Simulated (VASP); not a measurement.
# Na: elastic constants with r2SCAN

Na:

```
CELL_PARAMETERS angstrom
-2.03816 2.03816 2.03816
2.03816 -2.03816 2.03816
2.03816 2.03816 -2.03816
ATOMIC_POSITIONS crystal
Na 0.00000 0.00000 0.00000
```

```
Program                   : VASP 6.6.1
Task                      : elastic constants
Functional                : r2SCAN
Potentials or basis       : VASP PAW PBE potentials, release 64 (Na_pv)
Cutoff                    : 550 eV
k mesh                    : 18 × 18 × 18
Occupations               : fermi-dirac, width 0.1 eV
Spin                      : no spin polarisation
Dipole correction         : no
Ions in elastic constants : relaxed
Further INCAR settings    : ALGO = Normal; EDIFF = 1e-08; IBRION = 6; POTIM = 0.015; NSW = 1; ISIF = 3
```

```
Elastic constants C11, C12, C44 : 11, 10, 8 GPa
Voigt bulk modulus              : 10 GPa
```

Elastic tensor in Voigt notation (GPa, in the Cartesian axes of the cell as first typed):
```
11 10 10  0  0  0
10 11 10  0  0  0
10 10 11  0  0  0
 0  0  0  8  0  0
 0  0  0  0  8  0
 0  0  0  0  0  8
```

Clamped-ion elastic tensor (GPa):
```
11 10 10  0  0  0
10 11 10  0  0  0
10 10 11  0  0  0
 0  0  0  8  0  0
 0  0  0  0  8  0
 0  0  0  0  0  8
```

It took 27 min on 4 MPI ranks on Intel(R) Xeon(R) 6975P-C (Granite Rapids) (shared host), peak memory 0.66 GiB a rank.

Pressure term: the cell is under a pressure of 0.95 GPa, the mean of the first three numbers on the first "in kB" line of OUTCAR. VASP's IBRION = 6 tables leave the pressure out of the nine constants of the upper-left block (C11, C12, …, C33). This is a convention, and it matters only for a stressed cell: the moduli and the test of stability need the slopes of stress against strain, which include it. So 0.95 GPa was added to those nine, and the others, such as C44, are unchanged. That makes C11 11 GPa in place of 10, and the Voigt bulk modulus 10 GPa in place of 9.

Caveat: the PAW data sets were made with another functional, which shifts forces and pressure a little.
